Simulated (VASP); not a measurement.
# Lu (Fd-3m) in VASP: a series of runs

The runs below take Lu through single point, with PBE.

Program: VASP 6.6.1. These are calculated values, not measurements. Logs are shortened: lines on timing, memory, paths and dates and some standing lists are left out, and cuts for length are marked.

### Step 1. The cell of the first run

It takes space group Fd-3m (No. 227, cubic). The conventional cell has a = 7.045 Å, b = 7.045 Å, c = 7.045 Å, α = 90.00°, β = 90.00°, γ = 90.00°. Within 4.0 Å of Lu (site symmetry -43m) lie 4 Lu at 3.05 Å.

The cell was generated, and may not be a known phase.

### Step 2. Single point, PBE

Contents of INCAR:

```
SYSTEM = Lu
ALGO = Normal
EDIFF = 1E-7
ENCUT = 520
GGA = PE
ISIF = 2
ISMEAR = 0
LASPH = .TRUE.
LCHARG = .FALSE.
LREAL = .FALSE.
LWAVE = .FALSE.
NBANDS = 32
NELM = 100
PREC = Accurate
SIGMA = 0.1
```

Contents of KPOINTS:

```
k-points
0
G
  4 4 4
  0 0 0
```

Contents of POSCAR:

```
Lu
1.0
    0.0000000000      3.5226668100      3.5226668100
    3.5226668100      0.0000000000      3.5226668100
    3.5226668100      3.5226668100      0.0000000000
Lu
2
Direct
    0.0000000000      0.0000000000      0.0000000000
    0.2500000000      0.2500000000      0.2500000000
```

Potentials or basis: VASP PAW PBE potentials, release 64 (Lu).

Launch:

```
cat potpaw_PBE.64/Lu/POTCAR > POTCAR
mpirun -np 1 vasp_std > vasp.out
```

OUTCAR:

```text
SYSTEM = Lu
   EDIFF = 1E-7
   ENCUT = 520
   GGA = PE
   ISIF = 2
   ISMEAR = 0
   LASPH = .TRUE.
   LREAL = .FALSE.
   NELM = 100
   PREC = Accurate

 ion  position               nearest neighbor table
   1  0.000  0.000  0.000-   2 3.05   2 3.05   2 3.05   2 3.05
   2  0.250  0.250  0.250-   1 3.05   1 3.05   1 3.05   1 3.05

  LATTYP: Found a face centered cubic cell.
 ALAT       =     7.0453336200

  Lattice vectors:

 A1 = (   0.0000000000,   3.5226668100,   3.5226668100)
 A2 = (   3.5226668100,   0.0000000000,   3.5226668100)
 A3 = (   3.5226668100,   3.5226668100,   0.0000000000)

Analysis of symmetry for initial positions (statically):
=====================================================================
 Subroutine PRICEL returns:
 Original cell was already a primitive cell.

 Routine SETGRP: Setting up the symmetry group for a
 face centered cubic supercell.

 Subroutine GETGRP returns: Found 48 space group operations
 (whereof 24 operations were pure point group operations)
 out of a pool of 48 trial point group operations.

The static configuration has the point symmetry T_d .
 The point group associated with its full space group is O_h .

Analysis of symmetry for dynamics (positions and initial velocities):
=====================================================================
 Subroutine PRICEL returns:
 Original cell was already a primitive cell.

 Routine SETGRP: Setting up the symmetry group for a
 face centered cubic supercell.

 Subroutine GETGRP returns: Found 48 space group operations
 (whereof 24 operations were pure point group operations)
 out of a pool of 48 trial point group operations.

The dynamic configuration has the point symmetry T_d .
 The point group associated with its full space group is O_h .

 Subroutine INISYM returns: Found 48 space group operations
 (whereof 24 operations are pure point group operations),
 and found     1 'primitive' translations

----------------------------------------------------------------------------------------

                                     Primitive cell

  volume of cell :      87.4268

  direct lattice vectors                    reciprocal lattice vectors
     0.000000000  3.522666810  3.522666810    -0.141937920  0.141937920  0.141937920
     3.522666810  0.000000000  3.522666810     0.141937920 -0.141937920  0.141937920
     3.522666810  3.522666810  0.000000000     0.141937920  0.141937920 -0.141937920

  length of vectors
     4.981803178  4.981803178  4.981803178     0.245843689  0.245843689  0.245843689

  position of ions in fractional coordinates (direct lattice)
     0.000000000  0.000000000  0.000000000
     0.250000000  0.250000000  0.250000000

  ion indices of the primitive-cell ions
   primitive index   ion index
                 1           1
                 2           2

----------------------------------------------------------------------------------------

 KPOINTS: k-points

Automatic generation of k-mesh.
 Grid dimensions read from file:
 generate k-points for:    4    4    4

 Generating k-lattice:

  Cartesian coordinates                     Fractional coordinates (reciprocal lattice)
    -0.035484480  0.035484480  0.035484480     0.250000000  0.000000000  0.000000000
     0.035484480 -0.035484480  0.035484480     0.000000000  0.250000000  0.000000000
     0.035484480  0.035484480 -0.035484480     0.000000000  0.000000000  0.250000000

  Length of vectors
     0.061460922  0.061460922  0.061460922

  Shift w.r.t. Gamma in fractional coordinates (k-lattice)
     0.000000000  0.000000000  0.000000000

 Subroutine IBZKPT returns following result:
 ===========================================

 Found      8 irreducible k-points:

 Following reciprocal coordinates:
            Coordinates               Weight
  0.000000  0.000000  0.000000      1.000000
  0.250000  0.000000  0.000000      8.000000
  0.500000  0.000000  0.000000      4.000000
  0.250000  0.250000  0.000000      6.000000
  0.500000  0.250000  0.000000     24.000000
 -0.250000  0.250000  0.000000     12.000000
  0.500000  0.500000  0.000000      3.000000
 -0.250000  0.500000  0.250000      6.000000
   k-points           NKPTS =      8   k-points in BZ     NKDIM =      8   number of bands    NBANDS=     32
   number of dos      NEDOS =    301   number of ions     NIONS =      2
   total plane-waves  NPLWV =  64000
   dimension x,y,z NGX =    40 NGY =   40 NGZ =   40
   dimension x,y,z NGXF=    80 NGYF=   80 NGZF=   80
   ions per type =               2
   NGX,Y,Z   is equivalent  to a cutoff of  13.35, 13.35, 13.35 a.u.
   NGXF,Y,Z  is equivalent  to a cutoff of  26.70, 26.70, 26.70 a.u.
 SYSTEM =  Lu
   PREC   = accura    normal or accurate (medium, high low for compatibility)
   ISTART =      0    job   : 0-new  1-cont  2-samecut
   ICHARG =      2    charge: 1-file 2-atom 10-const
   ISPIN  =      1    spin polarized calculation?
   LNONCOLLINEAR =      F non collinear calculations
   LSORBIT =      F    spin-orbit coupling
   LASPH  =      T    aspherical Exc in radial PAW
   ENCUT  =  520.0 eV  38.22 Ry    6.18 a.u.   9.26  9.26  9.26*2*pi/ulx,y,z
   NELM   =    100;   NELMIN=  2; NELMDL= -5     # of ELM steps
   EDIFF  = 0.1E-06   stopping-criterion for ELM
   LREAL  =      F    real-space projection
   EDIFFG = 0.1E-05   stopping-criterion for IOM
   NSW    =      0    number of steps for IOM
   IBRION =     -1    ionic relax: 0-MD 1-quasi-New 2-CG
   NFREE  =      0    steps in history (QN), initial steepest desc. (CG)
   ISIF   =      2    stress and relaxation
   ISYM   =      2    0-nonsym 1-usesym 2-fastsym
   POTIM  = 0.5000    time-step for ionic-motion
   TEBEG  =    0.0;   TEEND  =   0.0 temperature during run
   PSTRESS=    0.0 pullay stress
   NELECT =      50.0000    total number of electrons
   NUPDOWN=      -1.0000    fix difference up-down
   EMIN   =  10.00;   EMAX   =-10.00  energy-range for DOS
   EFERMI =   0.00;   METHOD = LEGACY
   ISMEAR =     0;   SIGMA  =   0.10  broadening in eV -4-tet -1-fermi 0-gaus
   EFERMI_NEDOS =   21; number of points for ismear=-14 and -15
   IALGO  =     38    algorithm
   IMIX   =      4    mixing-type and parameters
     AMIX     =   0.40;   BMIX     =  1.00
     AMIX_MAG =   1.60;   BMIX_MAG =  1.00
  volume/ion in A,a.u.               =      43.71       294.99
  Fermi-wavevector in a.u.,A,eV,Ry     =   1.358887  2.567924 25.124154  1.846573
  Thomas-Fermi vector in A             =   2.485682
   LORBIT       =      0    0 simple, 1 ext, 2 COOP (PROOUT), +10 PAW based schemes
   GGA     = PE    functional components
   LHFCALC =     F    Hartree Fock is set to
   AEXX    =    0.0000 exact exchange contribution
   IVDW    =     0    specifies the selected vdW correction
   LEPSILON=     F    determine dielectric tensor
   LRPA    =     F    only Hartree local field effects (RPA)
 non-spin polarized calculation
 Gauss-broadening in eV      SIGMA  =   0.10
  energy-cutoff  :      520.00
  volume of cell :       87.43
 maximum number of plane-waves:      2397
 NGX is ok and might be reduce to    40

 number of electron      49.9999993 magnetization

 Free energy of the ion-electron system (eV)
  ---------------------------------------------------
  ext. energy  EPLUGINS =         0.00000000
  ---------------------------------------------------
  free energy    TOTEN  =        -4.94718145 eV

  energy without entropy =       -4.91859362  energy(sigma->0) =       -4.93288753

 E-fermi :   0.3227     XC(G=0):  -8.6767

 val. band max:        0.2866638575   @ k =   0.5000   0.2500   0.0000
 cond. band min:       0.3910756271   @ k =  -0.2500   0.2500   0.0000
 fundamental gap:      0.1044117695
 Fermi energy:         0.3226939328

 k-point     1 :       0.0000    0.0000    0.0000
  band No.  band energies     occupation
      1     -56.6943      2.00000
      2     -56.5978      2.00000
      3     -27.5073      2.00000
      4     -27.5073      2.00000
      5     -27.5073      2.00000
      6     -27.0966      2.00000
[... 24 lines left out ...]
     31       2.4342      0.00000
     32       5.8793      0.00000

 k-point     2 :       0.2500    0.0000    0.0000
  band No.  band energies     occupation
      1     -56.6843      2.00000
      2     -56.6080      2.00000
      3     -27.5297      2.00000
      4     -27.5297      2.00000
      5     -27.5016      2.00000
      6     -27.1067      2.00000
[... 24 lines left out ...]
     31       2.5540      0.00000
     32       5.6079      0.00000

 k-point     3 :       0.5000    0.0000    0.0000
  band No.  band energies     occupation
      1     -56.6703      2.00000
      2     -56.6221      2.00000
      3     -27.5499      2.00000
      4     -27.5499      2.00000
      5     -27.4962      2.00000
      6     -27.1165      2.00000
[... 24 lines left out ...]
     31       3.2833      0.00000
     32       4.6703      0.00000

 k-point     4 :       0.2500    0.2500    0.0000
  band No.  band energies     occupation
      1     -56.6803      2.00000
      2     -56.6120      2.00000
      3     -27.5538      2.00000
      4     -27.5538      2.00000
      5     -27.4500      2.00000
      6     -27.1605      2.00000
[... 24 lines left out ...]
     31       2.4997      0.00000
     32       4.8153      0.00000

 k-point     5 :       0.5000    0.2500    0.0000
  band No.  band energies     occupation
      1     -56.6632      2.00000
      2     -56.6291      2.00000
      3     -27.5886      2.00000
      4     -27.5722      2.00000
      5     -27.4038      2.00000
      6     -27.2091      2.00000
[... 24 lines left out ...]
     31       3.0577      0.00000
     32       4.4180      0.00000

 k-point     6 :      -0.2500    0.2500    0.0000
  band No.  band energies     occupation
      1     -56.6703      2.00000
      2     -56.6220      2.00000
      3     -27.5841      2.00000
      4     -27.5500      2.00000
      5     -27.4408      2.00000
      6     -27.1699      2.00000
[... 24 lines left out ...]
     31       3.1477      0.00000
     32       4.0820      0.00000

 k-point     7 :       0.5000    0.5000    0.0000
  band No.  band energies     occupation
      1     -56.6462      2.00000
      2     -56.6462      2.00000
      3     -27.5928      2.00000
      4     -27.5928      2.00000
      5     -27.3085      2.00000
      6     -27.3085      2.00000
[... 24 lines left out ...]
     31       3.0835      0.00000
     32       3.0835      0.00000

 k-point     8 :      -0.2500    0.5000    0.2500
  band No.  band energies     occupation
      1     -56.6462      2.00000
      2     -56.6462      2.00000
      3     -27.5939      2.00000
      4     -27.5938      2.00000
      5     -27.3067      2.00000
      6     -27.3067      2.00000
[... 24 lines left out ...]
     31       4.0993      0.00000
     32       4.0993      0.00000

------------------------ aborting loop because EDIFF is reached ----------------------------------------

  FORCE on cell =-STRESS in cart. coord.  units (eV):
  Direction    XX          YY          ZZ          XY          YZ          ZX
  --------------------------------------------------------------------------------------
  -------------------------------------------------------------------------------------
  Total        1.2577484      1.2577484      1.2577484      0.0000000      0.0000000     -0.0000000
  in kB       23.0494013     23.0494013     23.0494013      0.0000000      0.0000000     -0.0000000
  external PRESSURE =      23.0494013 kB  Pullay stress =       0.0000000 kB

 VOLUME and BASIS-vectors are now :
 -----------------------------------------------------------------------------
  energy-cutoff  :      520.00
  volume of cell :       87.43
      direct lattice vectors                 reciprocal lattice vectors
     0.000000000  3.522666810  3.522666810    -0.141937920  0.141937920  0.141937920
     3.522666810  0.000000000  3.522666810     0.141937920 -0.141937920  0.141937920
     3.522666810  3.522666810  0.000000000     0.141937920  0.141937920 -0.141937920

 POSITION                                       TOTAL-FORCE (eV/Angst)
 -----------------------------------------------------------------------------------
      0.00000      0.00000      0.00000        -0.000000     -0.000000     -0.000000
      1.76133      1.76133      1.76133         0.000000      0.000000      0.000000
 -----------------------------------------------------------------------------------
    total drift:                               -0.000000     -0.000000      0.000000

  FREE ENERGIE OF THE ION-ELECTRON SYSTEM (eV)
  ---------------------------------------------------
  free  energy   TOTEN  =        -4.9471814467 eV

  energy  without entropy=       -4.9185936172  energy(sigma->0) =       -4.93288753
```

Run time: 52 s. Hardware: 1 thread of Intel Xeon Platinum 8259CL at 2.50GHz (Skylake/Cascade Lake), shared host; peak memory 0.24 GiB.

What came out:

```
Free energy            : -4.9472 eV
Pressure               : 2.3 GPa
Band gap on the k mesh : zero (bands 25 and 26 overlap by 1.28 eV)
```

Caveat: the k points lie up to 0.39 Å⁻¹ apart, too coarse for converged energies and pressures of a metal; spin-orbit coupling is left out, which moves the levels of the heavy elements.

### Step 3. Single point, PBE

This run uses another cell than the first one, of 50.65 Å³/atom.

Contents of INCAR:

```
ALGO = Fast
EDIFF = 1E-6
ENCUT = 520
GGA = PE
ISIF = 2
ISMEAR = 0
LASPH = T
LCHARG = F
LREAL = F
LWAVE = F
NBANDS = 32
NELM = 60
PREC = Accurate
SIGMA = 0.1
```

Contents of KPOINTS:

```
k-points
0
Gamma
  14 14 14
```

Contents of POSCAR:

```
Lu
1.0
    0.0000000000      3.6998247017      3.6998247017
    3.6998247017      0.0000000000      3.6998247017
    3.6998247017      3.6998247017      0.0000000000
Lu
2
Direct
    0.5000000000      0.5000000000      0.5000000000
    0.7500000000      0.7500000000      0.7500000000
```

Potentials or basis: VASP PAW PBE potentials, release 64 (Lu).

Launch:

```
cat potpaw_PBE.64/Lu/POTCAR > POTCAR
mpirun -np 1 vasp_std > vasp.out
```

It took 27 min on 1 thread of Intel Xeon Platinum 8259CL at 2.50GHz (Skylake/Cascade Lake), shared host; peak memory 0.45 GiB.

It converged, with:

```
Free energy            : -5.0593 eV
Pressure               : -0.6 GPa
Band gap on the k mesh : zero (bands 25 and 26 overlap by 1.12 eV)
```

Levels at points of the mesh, in eV from the Fermi level:
```
           k point  band 21  band 22  band 23  band 24  band 25  band 26  band 27  band 28  band 29  band 30
(0.00, 0.00, 0.00)    -5.89    -5.88    -4.46     0.37     0.37     0.43     0.43     0.43     1.81     1.81
(0.50, 0.00, 0.00)    -5.89    -5.89    -2.90    -1.00     0.23     0.29     0.29     0.64     0.64     2.49
(0.50, 0.50, 0.00)    -5.90    -5.90    -1.57    -1.57    -0.53    -0.53     0.79     0.79     2.22     2.22
```

Caveat: spin-orbit coupling is left out, which moves the levels of the heavy elements.

The gap in the log of VASP goes by the Fermi energy; the results here count the filled bands.